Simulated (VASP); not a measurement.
Input of a VASP 6.6.1 run:

The input INCAR:

```
SYSTEM = SiC
ALGO     = Normal         ! electronic algorithm
EDIFF    = 1E-6           ! SCF threshold, eV
ENCUT    = 600            ! plane-wave cutoff, eV
GGA      = PE             ! functional
GGA_COMPAT= .False.      
ISIF     = 2              ! what is computed and relaxed
ISMEAR   = 0              ! smearing method
LASPH    = .True.         ! aspherical terms in the spheres
LCHARG   = .False.        ! write CHGCAR
LREAL    = Auto         
LWAVE    = .False.        ! write WAVECAR
NBANDS   = 86             ! bands
NELM     = 120            ! most SCF steps
PREC     = Accurate       ! precision mode
SIGMA    = 0.01           ! smearing width, eV
```

Contents of KPOINTS:

```
k-points
0
Gamma
  4 4 3
  0 0 0
```

The input POSCAR:

```
SiC
1.0
    6.1460000000      0.0000000000      0.0000000000
   -3.0730000000      5.3225921317      0.0000000000
    0.0000000000      0.0000000000     10.0530000000
Si C
16 16
Direct
    0.0000000000      0.0000000000      0.2346000000
    0.0000000000      0.0000000000      0.7246000000
    0.1666666667      0.3333333333      0.4746000000
    0.3333333333      0.1666666667      0.9746000000
    0.0000000000      0.5000000000      0.2246000000
    0.0000000000      0.5000000000      0.7246000000
    0.1666666667      0.8333333333      0.4746000000
    0.3333333333      0.6666666667      0.9746000000
    0.5000000000      0.0000000000      0.2246000000
    0.5000000000      0.0000000000      0.7246000000
    0.6666666667      0.3333333333      0.4746000000
    0.8333333333      0.1666666667      0.9746000000
    0.5000000000      0.5000000000      0.2246000000
    0.5000000000      0.5000000000      0.7246000000
    0.6666666667      0.8333333333      0.4746000000
    0.8333333333      0.6666666667      0.9746000000
    0.0000000000      0.0000000000      0.0371000000
    0.0000000000      0.0000000000      0.5371000000
    0.1666666667      0.3333333333      0.2871000000
    0.3333333333      0.1666666667      0.7871000000
    0.0000000000      0.5000000000      0.0371000000
    0.0000000000      0.5000000000      0.5371000000
    0.1666666667      0.8333333333      0.2871000000
    0.3333333333      0.6666666667      0.7871000000
    0.5000000000      0.0000000000      0.0371000000
    0.5000000000      0.0000000000      0.5371000000
    0.6666666667      0.3333333333      0.2871000000
    0.8333333333      0.1666666667      0.7871000000
    0.5000000000      0.5000000000      0.0371000000
    0.5000000000      0.5000000000      0.5371000000
    0.6666666667      0.8333333333      0.2871000000
    0.8333333333      0.6666666667      0.7871000000
```

Potentials or basis: VASP PAW PBE potentials, release 64 (Si, C).

Command:

```sh
$ cat potpaw_PBE.64/Si/POTCAR potpaw_PBE.64/C/POTCAR > POTCAR
$ mpirun -np 1 vasp_std > vasp.out
```

Problem. What does it give for the band gap on the k mesh?

Solution. 2.19 eV.

Problem. Estimate the pressure.

Solution. 4.6 GPa.

Problem. Estimate the largest force.

Solution. 2.197 eV/Å.

Forces on the atoms (eV/Å):
```
Si   0.000  0.000 -2.197
Si   0.000  0.000  0.208
Si   0.000  0.173  0.179
Si  -0.198 -0.115  0.192
Si  -0.090 -0.052 -0.099
Si  -0.023 -0.013  0.108
Si   0.150 -0.086  0.179
Si   0.000  0.000  0.062
Si   0.000  0.104 -0.099
Si   0.000  0.026  0.108
Si   0.000  0.000  0.087
Si   0.198 -0.115  0.192
Si   0.090 -0.052 -0.099
Si   0.023 -0.013  0.108
Si  -0.150 -0.086  0.179
Si   0.000  0.229  0.192
C    0.000  0.000  0.775
C    0.000  0.000 -0.062
C    0.000  0.310  0.216
C    0.027  0.016 -0.226
C    0.002  0.001  0.079
C   -0.004 -0.003  0.024
C    0.269 -0.155  0.216
C    0.000  0.000 -0.181
C    0.000 -0.002  0.079
C    0.000  0.005  0.024
C    0.000  0.000 -0.111
C   -0.027  0.016 -0.226
C   -0.002  0.001  0.079
C    0.004 -0.003  0.024
C   -0.269 -0.155  0.216
C    0.000 -0.031 -0.226
```

Caveat: the cell stands under pressure; forces of over 1 eV/Å act on the atoms, so gaps and moduli don't describe the material at rest. As with any semilocal functional, this PBE gap is likely too small.

Time and hardware: the PBE single point behind this (32 atoms in its input) needed 8.7 min on one MPI rank of virtual AMD Turin. The host was shared with other jobs, which can slow a run.
